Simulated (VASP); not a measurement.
# GaSiCN (an interface model): relaxation of the atoms with PBE+D3(BJ)

The system is GaSiCN (an interface model).

```xyz
4
Lattice="3.1489 0.0000 0.0000 -1.5744 2.7270 0.0000 0.0000 0.0000 18.2000" Properties=species:S:1:pos:R:3 pbc="T T T"
Ga    0.0000    1.8180    7.5000
N     1.5744    0.9090    7.5000
Si    0.0000    1.8180   10.7000
C     1.5744    0.9090   10.7000
```

```yaml
Program: VASP 6.6.1
Task: relaxation of the atoms
Functional: PBE
Dispersion: D3(BJ)
Potentials_or_basis: VASP PAW PBE potentials, release 64 (Ga_d, N, Si, C)
Cutoff: 520 eV
k_mesh: 12 × 12 × 1
Occupations: gaussian, width 0.04 eV
Spin: no spin polarisation
Dipole_correction: yes
Further_INCAR_settings: ALGO = Normal; EDIFF = 1e-07; NELMDL = -8; IBRION = 2; EDIFFG = -0.006; NSW = 90
Atoms_held_along_some_axes_from_0: atom 0 along a and b; atom 2 along a and b
```

| Quantity | Value |
| --- | --- |
| Energy gained by relaxing | 42.7 meV/atom |
| Ionic steps | 19 |
| Band gap on the k mesh | 2.08 eV (least direct gap 2.11 eV) |
| Dispersion energy per atom | -0.141 eV |

Step by step:
```csv
step,energy change (eV),largest force on free atoms (eV/Å),pressure (GPa)
1,0.0000,0.3959,0.41
2,-0.0213,0.3450,0.36
3,-0.0728,0.2368,0.22
4,-0.1327,0.2276,0.01
5,-0.1504,0.3404,-0.23
6,-0.1635,0.2209,-0.16
7,-0.1695,0.0894,-0.15
8,-0.1688,0.1328,-0.15
9,-0.1705,0.0153,-0.15
10,-0.1705,0.0098,-0.15
11,-0.1705,0.0101,-0.15
12,-0.1705,0.0104,-0.15
13,-0.1706,0.0151,-0.14
14,-0.1706,0.0349,-0.14
15,-0.1706,0.0264,-0.14
16,-0.1707,0.0245,-0.14
17,-0.1707,0.0210,-0.14
18,-0.1707,0.0132,-0.14
19,-0.1708,0.0043,-0.14
```

Final structure:
```yaml
crystal:
  lattice:
    - [3.14889, 0.00000, 0.00000]
    - [-1.57444, 2.72702, 0.00000]
    - [0.00000, 0.00000, 18.20000]
  atoms:
    - { symbol: Ga, position: [0.33333, 0.66667, 0.39210] }
    - { symbol: N, position: [0.66667, 0.33333, 0.39147] }
    - { symbol: Si, position: [0.33333, 0.66667, 0.60809] }
    - { symbol: C, position: [0.66667, 0.33333, 0.60835] }
```

Levels at points of the mesh, in eV from the valence-band top:
```csv
k point,band 10,band 11,band 12,band 13,band 14,band 15,band 16,band 17
"(0.00, 0.00, 0.00)",-1.53,-1.53,-0.44,-0.44,2.08,3.39,4.67,5.18
"(0.50, 0.00, 0.00)",-3.01,-2.38,-0.99,-0.48,2.15,3.38,4.76,5.40
```

It took 25 min on 1 thread of Oxide Virtual Turin-like Processor, with other jobs on the host, peak memory 0.29 GiB.
